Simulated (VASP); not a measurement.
# Sn2O (Pn-3m) in VASP: relaxation of cell and atoms with PBE

Aim: the relaxation of cell and atoms of Sn2O with PBE.

Everything below comes from runs of VASP 6.6.1. Logs are shortened: lines on timing, memory, paths and dates and some standing lists are left out, and cuts for length are marked.

## (1) The cell of the first run

It takes space group Pn-3m (No. 224, cubic). The conventional cell has a = 5.212 Å, b = 5.212 Å, c = 5.212 Å, α = 90.00°, β = 90.00°, γ = 90.00°. Within 3.0 Å of Sn (site symmetry -3m) lie 2 O at 2.26 Å. O (site symmetry -43m) has 4 Sn at 2.26 Å within 3.0 Å.

## (2) Relaxation of cell and atoms, PBE

Contents of INCAR:

```
SYSTEM = Sn2O
PREC = Accurate ; ENCUT = 600
EDIFF = 1E-6 ; ISMEAR = 0
SIGMA = 0.1 ; LREAL = .False.
LASPH = .True. ; NELM = 60
ALGO = Normal ; ISIF = 3
LWAVE = .False. ; LCHARG = .False.
GGA = PE ; IBRION = 2
NSW = 100 ; EDIFFG = -0.005
```

Contents of KPOINTS:

```
regular mesh
0
Gamma
  8 8 8
  0 0 0
```

Contents of POSCAR:

```
Sn2O
1.0
    5.2116871508      0.0000000000      0.0000000000
    0.0000000000      5.2116871508      0.0000000000
    0.0000000000      0.0000000000      5.2116871508
Sn O
4 2
Direct
    0.2500000000      0.2500000000      0.2500000000
    0.7500000000      0.7500000000      0.2500000000
    0.2500000000      0.7500000000      0.7500000000
    0.7500000000      0.2500000000      0.7500000000
    0.0000000000      0.0000000000      0.0000000000
    0.5000000000      0.5000000000      0.5000000000
```

Potentials or basis: VASP PAW PBE potentials, release 64 (Sn_d, O).

The run is started by

```sh
$ cat potpaw_PBE.64/Sn_d/POTCAR potpaw_PBE.64/O/POTCAR > POTCAR
$ mpirun -np 1 vasp_std > vasp.out
```

OUTCAR:

```text
SYSTEM = Sn2O
   PREC = Accurate
   ENCUT = 600
   EDIFF = 1E-6
   ISMEAR = 0
   LREAL = .False.
   LASPH = .True.
   NELM = 60
   ISIF = 3
   GGA = PE
   IBRION = 2
   NSW = 100
   EDIFFG = -0.005

 ion  position               nearest neighbor table
   1  0.250  0.250  0.250-   5 2.26   6 2.26   4 3.69   2 3.69   3 3.69   3 3.69   4 3.69   2 3.69
                             3 3.69   3 3.69   2 3.69   4 3.69   4 3.69   2 3.69
   2  0.750  0.750  0.250-   5 2.26   6 2.26   4 3.69   1 3.69   3 3.69   3 3.69   4 3.69   1 3.69
                             4 3.69   4 3.69   1 3.69   3 3.69   3 3.69   1 3.69
   3  0.250  0.750  0.750-   5 2.26   6 2.26   4 3.69   1 3.69   2 3.69   1 3.69   2 3.69   1 3.69
                             4 3.69   1 3.69   2 3.69   4 3.69   2 3.69   4 3.69
   4  0.750  0.250  0.750-   5 2.26   6 2.26   3 3.69   1 3.69   2 3.69   1 3.69   2 3.69   2 3.69
                             3 3.69   2 3.69   1 3.69   3 3.69   1 3.69   3 3.69
   5  0.000  0.000  0.000-   1 2.26   2 2.26   3 2.26   4 2.26
   6  0.500  0.500  0.500-   1 2.26   2 2.26   3 2.26   4 2.26

  LATTYP: Found a simple cubic cell.
 ALAT       =     5.2116871508

  Lattice vectors:

 A1 = (   5.2116871508,   0.0000000000,   0.0000000000)
 A2 = (   0.0000000000,   5.2116871508,   0.0000000000)
 A3 = (   0.0000000000,   0.0000000000,   5.2116871508)

Analysis of symmetry for initial positions (statically):
=====================================================================
 Subroutine PRICEL returns:
 Original cell was already a primitive cell.

 Routine SETGRP: Setting up the symmetry group for a
 simple cubic supercell.

 Subroutine GETGRP returns: Found 48 space group operations
 (whereof 24 operations were pure point group operations)
 out of a pool of 48 trial point group operations.

The static configuration has the point symmetry T_d .
 The point group associated with its full space group is O_h .

Analysis of symmetry for dynamics (positions and initial velocities):
=====================================================================
 Subroutine PRICEL returns:
 Original cell was already a primitive cell.

 Routine SETGRP: Setting up the symmetry group for a
[... 179 lines left out ...]
  energy-cutoff  :      600.00
  volume of cell :      141.56
      direct lattice vectors                 reciprocal lattice vectors
     5.211687151  0.000000000  0.000000000     0.191876444  0.000000000  0.000000000
     0.000000000  5.211687151  0.000000000     0.000000000  0.191876444  0.000000000
     0.000000000  0.000000000  5.211687151     0.000000000  0.000000000  0.191876444

 POSITION                                       TOTAL-FORCE (eV/Angst)
 -----------------------------------------------------------------------------------
      1.30292      1.30292      1.30292        -0.000000     -0.000000      0.000000
      3.90877      3.90877      1.30292        -0.000000      0.000000     -0.000000
      1.30292      3.90877      3.90877         0.000000      0.000000     -0.000000
      3.90877      1.30292      3.90877        -0.000000     -0.000000      0.000000
      0.00000      0.00000      0.00000        -0.000000      0.000000      0.000000
      2.60584      2.60584      2.60584        -0.000000      0.000000      0.000000
 -----------------------------------------------------------------------------------
    total drift:                                0.000000      0.000000     -0.000000

  FREE ENERGIE OF THE ION-ELECTRON SYSTEM (eV)
  ---------------------------------------------------
  free  energy   TOTEN  =       -28.1229995895 eV

  energy  without entropy=      -28.1136003428  energy(sigma->0) =      -28.11829997

--------------------------------------- Ionic step        2  -------------------------------------------

 number of electron      67.9999964 magnetization

 Free energy of the ion-electron system (eV)
  ---------------------------------------------------
  ext. energy  EPLUGINS =         0.00000000
  ---------------------------------------------------
  free energy    TOTEN  =       -28.12334731 eV

  energy without entropy =      -28.11399200  energy(sigma->0) =      -28.11866965

 E-fermi :   5.7101     XC(G=0):  -9.7471

 val. band max:        5.6933218142   @ k =   0.3750   0.3750   0.3750
 cond. band min:       5.7243394532   @ k =   0.5000   0.5000   0.2500
 fundamental gap:      0.0310176390
 Fermi energy:         5.7100871893

 k-point     1 :       0.0000    0.0000    0.0000
  band No.  band energies     occupation
      1     -15.7735      2.00000
      2     -15.3681      2.00000
      3     -15.3681      2.00000
      4     -15.3403      2.00000
      5     -15.3403      2.00000
      6     -15.3403      2.00000
[... 1021 lines left out ...]
     39       9.3710      0.00000
     40       9.9067      0.00000

 [... further k-points ...]

------------------------ aborting loop because EDIFF is reached ----------------------------------------

  FORCE on cell =-STRESS in cart. coord.  units (eV):
  Direction    XX          YY          ZZ          XY          YZ          ZX
  --------------------------------------------------------------------------------------
  -------------------------------------------------------------------------------------
  Total        0.0258397      0.0258397      0.0258397      0.0000000     -0.0000000      0.0000000
  in kB        0.2937542      0.2937542      0.2937542      0.0000000     -0.0000000      0.0000000
  external PRESSURE =       0.2937542 kB  Pullay stress =       0.0000000 kB

 VOLUME and BASIS-vectors are now :
 -----------------------------------------------------------------------------
  energy-cutoff  :      600.00
  volume of cell :      140.93
      direct lattice vectors                 reciprocal lattice vectors
     5.204005563 -0.000000000  0.000000000     0.192159672 -0.000000000 -0.000000000
     0.000000000  5.204005563  0.000000000     0.000000000  0.192159672  0.000000000
     0.000000000 -0.000000000  5.204005563    -0.000000000 -0.000000000  0.192159672

 POSITION                                       TOTAL-FORCE (eV/Angst)
 -----------------------------------------------------------------------------------
      1.30100      1.30100      1.30100        -0.000000      0.000000      0.000000
      3.90300      3.90300      1.30100         0.000000     -0.000000      0.000000
      1.30100      3.90300      3.90300         0.000000      0.000000     -0.000000
      3.90300      1.30100      3.90300        -0.000000      0.000000     -0.000000
      5.20401     -0.00000      0.00000        -0.000000     -0.000000     -0.000000
      2.60200      2.60200      2.60200        -0.000000      0.000000      0.000000
 -----------------------------------------------------------------------------------
    total drift:                                0.000000      0.000000     -0.000000

  FREE ENERGIE OF THE ION-ELECTRON SYSTEM (eV)
  ---------------------------------------------------
  free  energy   TOTEN  =       -28.1233473103 eV

  energy  without entropy=      -28.1139919979  energy(sigma->0) =      -28.11866965

 reached required accuracy - stopping structural energy minimisation
```

OSZICAR:

```text
N       E                     dE             d eps       ncg     rms          rms(c)
DAV:   1     0.809085474563E+03    0.80909E+03   -0.36315E+04  2976   0.277E+03
[... 17 lines left out ...]
DAV:   1    -0.281372350907E+02   -0.14236E-01   -0.30778E-01  3472   0.667E+00    0.711E-01
DAV:   2    -0.281259202204E+02    0.11315E-01   -0.37745E-02  3440   0.175E+00    0.277E-01
DAV:   3    -0.281238332352E+02    0.20870E-02   -0.55471E-03  3528   0.941E-01    0.128E-01
DAV:   4    -0.281233686123E+02    0.46462E-03   -0.18939E-03  3592   0.476E-01    0.295E-02
DAV:   5    -0.281233509606E+02    0.17652E-04   -0.28594E-04  4032   0.140E-01    0.171E-02
DAV:   6    -0.281233449554E+02    0.60052E-05   -0.30736E-05  3448   0.377E-02    0.557E-03
DAV:   7    -0.281233481444E+02   -0.31890E-05   -0.36376E-06  2664   0.127E-02    0.354E-03
DAV:   8    -0.281233473103E+02    0.83418E-06   -0.17019E-06  2128   0.889E-03
   2 F= -.28123347E+02 E0= -.28118670E+02  d E =-.347721E-03
```

CONTCAR:

```text
Sn2O
   1.00000000000000
     5.2040055631587894   -0.0000000000000000    0.0000000000000000
     0.0000000000000000    5.2040055631587894    0.0000000000000000
     0.0000000000000000   -0.0000000000000000    5.2040055631587894
  Sn              O
     4     2
Direct
     0.2500000000000000    0.2500000000000000    0.2500000000000000
     0.7500000000000000    0.7500000000000000    0.2500000000000000
     0.2500000000000000    0.7500000000000000    0.7500000000000000
     0.7500000000000000    0.2500000000000000    0.7500000000000000
     1.0000000000000000    0.0000000000000000    0.0000000000000000
     0.5000000000000000    0.5000000000000000    0.5000000000000000

  0.00000000E+00  0.00000000E+00  0.00000000E+00
  0.00000000E+00  0.00000000E+00  0.00000000E+00
  0.00000000E+00  0.00000000E+00  0.00000000E+00
  0.00000000E+00  0.00000000E+00  0.00000000E+00
  0.00000000E+00  0.00000000E+00  0.00000000E+00
  0.00000000E+00  0.00000000E+00  0.00000000E+00
```

Run time: 3.8 min. Hardware: 1 thread of Intel Xeon 6975P-C (Granite Rapids), shared host; peak memory 0.38 GiB.

Results:

| Item | Value |
| --- | --- |
| Free energy | -28.1233 eV |
| Relaxed volume | 23.49 Å³/atom |
| Relaxed cell | a = 5.204 Å, b = 5.204 Å, c = 5.204 Å, α = 90.00°, β = 90.00°, γ = 90.00° |
| Space group after relaxing (to 0.1 Å) | Pn-3m (No. 224) |
| Energy gained by relaxing | 0.1 meV/atom |
| Ionic steps | 2 |
| Pressure after relaxing | 0.0 GPa |
| Band gap on the k mesh | zero (bands 34 and 35 overlap by 1.20 eV) |

The path:
```csv
step,energy change (eV),largest force (eV/Å),pressure (GPa),volume (Å³)
1,0.0000,0.0000,-0.21,141.56
2,-0.0003,0.0000,0.03,140.93
```

Final structure:
```
Sn O
1.0
     5.20401    0.00000    0.00000
     0.00000    5.20401    0.00000
     0.00000    0.00000    5.20401
Sn O
4 2
Direct
  0.25000 0.25000 0.25000
  0.75000 0.75000 0.25000
  0.25000 0.75000 0.75000
  0.75000 0.25000 0.75000
  0.00000 0.00000 0.00000
  0.50000 0.50000 0.50000
```

Levels at points of the mesh, in eV from the Fermi level:
```csv
k point,band 31,band 32,band 33,band 34,band 35,band 36,band 37,band 38
"(0.00, 0.00, 0.00)",-2.33,-0.25,-0.25,-0.25,2.08,2.08,2.08,2.86
"(0.50, 0.00, 0.00)",-0.86,-0.86,-0.76,-0.76,1.36,1.36,1.76,1.76
"(0.50, 0.50, 0.00)",-1.03,-1.03,-0.35,-0.35,1.78,1.78,1.79,1.79
"(0.50, 0.50, 0.50)",-1.09,-1.09,-1.08,-1.08,-1.08,1.41,4.66,4.66
```

Caveat: spin-orbit coupling is left out, which moves the levels of the heavy elements.

The gap in the log of VASP goes by the Fermi energy; the results here count the filled bands.